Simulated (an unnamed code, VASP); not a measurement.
## Br: VASP beside the unnamed code

The input INCAR:

```
PREC = Accurate
ENCUT = 520
EDIFF = 1E-6
ISMEAR = -1
SIGMA = 0.05
LREAL = False
LASPH = True
NELM = 60
ALGO = Normal
ISIF = 2
LWAVE = False
LCHARG = False
GGA = PE
NBANDS = 14
```

The input KPOINTS:

```
Automatic mesh
0
Gamma
  14 14 8
```

POSCAR

```
Br
1.0
    3.9264464971      0.0000000000      0.0000000000
   -1.9632232486      3.4004024131      0.0000000000
    0.0000000000      0.0000000000      4.2999388874
Br
2
Direct
    0.3333333333      0.6666666667      0.2500000000
    0.6666666667      0.3333333333      0.7500000000
```

Input for the unnamed code:

```yaml
crystal:
  lattice:
    - [3.9264464971, 0.0, 0.0]
    - [-1.9632232486, 3.4004024131, 0.0]
    - [0.0, 0.0, 4.2999388874]
  atoms:
    - { symbol: Br, position: [0.3333333333, 0.6666666667, 0.25] }
    - { symbol: Br, position: [0.6666666667, 0.3333333333, 0.75] }
kpoints:
  mp_grid: { grid: [14, 14, 8] }
scf:
  occupations: { method: fermi_dirac, width: 0.05 }
hamiltonian:
  xc: pbe
  pseudopotentials: { kind: nc }
output:
  forces: true
  stress: true
  eigenvalues: true
```

Change from the starting cell: volume scaled by 1, norm-conserving files.

Alike in both runs: task single point; functional PBE; k mesh 14 × 14 × 8; occupations fermi-dirac, width 0.05 eV; no spin polarisation.

```csv
,VASP,unnamed code
version,VASP 6.6.1,unnamed code
potentials or method,"VASP PAW PBE potentials, release 64 (Br)",scalar-relativistic
plane-wave cutoff (eV),520,626
valence electrons in the cell,14,14
```

```csv
,VASP,unnamed code,unnamed code less VASP
pressure (GPa),0.0,0.0,+0.01
```

Time and hardware:

|  | VASP | unnamed code |
| --- | --- | --- |
| wall time | not given | 7.6 s |
| run on | 1 core | 1 thread |
| processor | Intel Xeon Platinum 8488C (Sapphire Rapids) | Arm Neoverse V1 |
| launch command | `mpirun -np 1 vasp_std > vasp.out` | `dft run input.yaml --threads 1 --pin off --max-ram 2048MiB --backend cpu --events-out ev --progress --plain --runs-dir out` |

Each time is that of a single run on a host shared with other jobs, which can slow it. A run may also have computed things that aren't shown. The unnamed code was a development build. These times show the scale of the cost.
